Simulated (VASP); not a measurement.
# Ti3Al: single point with PBEsol

Ti3Al:

```
Ti Al
1.0
     2.92754    0.00000    0.00000
    -1.46377    2.53533    0.00000
     0.00000    0.00000    9.22636
Ti Al
3 1
Direct
  0.66667 0.33333 0.00000
  0.33333 0.66667 0.75059
  0.33333 0.66667 0.24941
  0.66667 0.33333 0.50000
```

```json
{
 "Program": "VASP 6.6.1",
 "Task": "single point",
 "Functional": "PBEsol",
 "Potentials or basis": "VASP PAW PBE potentials, release 64 (Ti_sv, Al)",
 "Cutoff": "500 eV",
 "k mesh": "6 × 6 × 2",
 "Occupations": "gaussian, width 0.1 eV",
 "Spin": "no spin polarisation"
}
```

```yaml
Pressure: -3.5 GPa
Largest_force: 0.021 eV/Å
Band_gap_on_the_k_mesh: zero (an odd number of electrons rules out a gap without spin polarisation)
```

Forces on the atoms (eV/Å):
```
Ti   0.000  0.000  0.000
Ti   0.000  0.000  0.021
Ti   0.000  0.000 -0.021
Al   0.000  0.000  0.000
```

Stress tensor (GPa, compression positive):
```
-3.69  0.00  0.00
 0.00 -3.69  0.00
 0.00  0.00 -3.09
```

Levels at points of the mesh, in eV from the Fermi level:
```
           k point  band 17  band 18  band 19  band 20  band 21  band 22  band 23  band 24
(0.00, 0.00, 0.00)    -0.75     0.46     0.70     0.78     0.78     0.89     0.89     1.20
(0.50, 0.00, 0.00)    -1.46    -1.23    -0.65    -0.41     0.86     0.99     1.10     1.72
(0.00, 0.00, 0.50)    -1.00     0.41     0.74     0.79     0.79     0.88     0.88     1.20
(0.50, 0.00, 0.50)    -1.55    -1.22    -0.94    -0.05     0.82     0.86     1.03     1.83
```

Run time: 32 s on 1 thread of Intel Xeon 8481C (shared host), peak memory 0.19 GiB.

Caveat: the k points lie up to 0.41 Å⁻¹ apart, too coarse for converged energies and pressures of a metal; the PAW data sets were made with another functional, which shifts forces and pressure a little.
